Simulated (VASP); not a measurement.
A run of VASP 6.6.1:

File INCAR:

```
PREC = Accurate
ENCUT = 520
EDIFF = 1E-6
ISMEAR = -1
SIGMA = 0.05
LREAL = False
LASPH = True
NELM = 150
ALGO = Normal
ISIF = 2
LWAVE = False
LCHARG = False
ISPIN = 2
MAGMOM = 7 7 0 0 0 0
LORBIT = 11
LMAXMIX = 6
GGA = PS
NBANDS = 46
```

File KPOINTS:

```
Automatic mesh
0
Gamma
  7 7 4
```

POSCAR

```
EuAgSb
1.0
    4.7192409113      0.0000000000      0.0000000000
   -2.3596204556      4.0869825157      0.0000000000
    0.0000000000      0.0000000000      7.8531763083
Eu Sb Ag
2 2 2
Direct
    0.0000000000      0.0000000000      0.5000000000
    0.0000000000      0.0000000000      0.0000000000
    0.6666666667      0.3333333333      0.7500000000
    0.3333333333      0.6666666667      0.2500000000
    0.6666666667      0.3333333333      0.2500000000
    0.3333333333      0.6666666667      0.7500000000
```

Potentials or basis: VASP PAW PBE potentials, release 64 (Eu, Sb, Ag).

Command:

```sh
$ cat potpaw_PBE.64/Eu/POTCAR potpaw_PBE.64/Sb/POTCAR potpaw_PBE.64/Ag/POTCAR > POTCAR
$ mpirun -np 1 vasp_std > vasp.out
```

Hardware: 1 thread of Intel Xeon 8481C, on a shared host.

Problem. Estimate the wall time of this run.

Solution. It took 14 min on 1 thread of Intel Xeon 8481C (shared host), peak memory 0.52 GiB. Counts: scf iterations 20, k points 24.
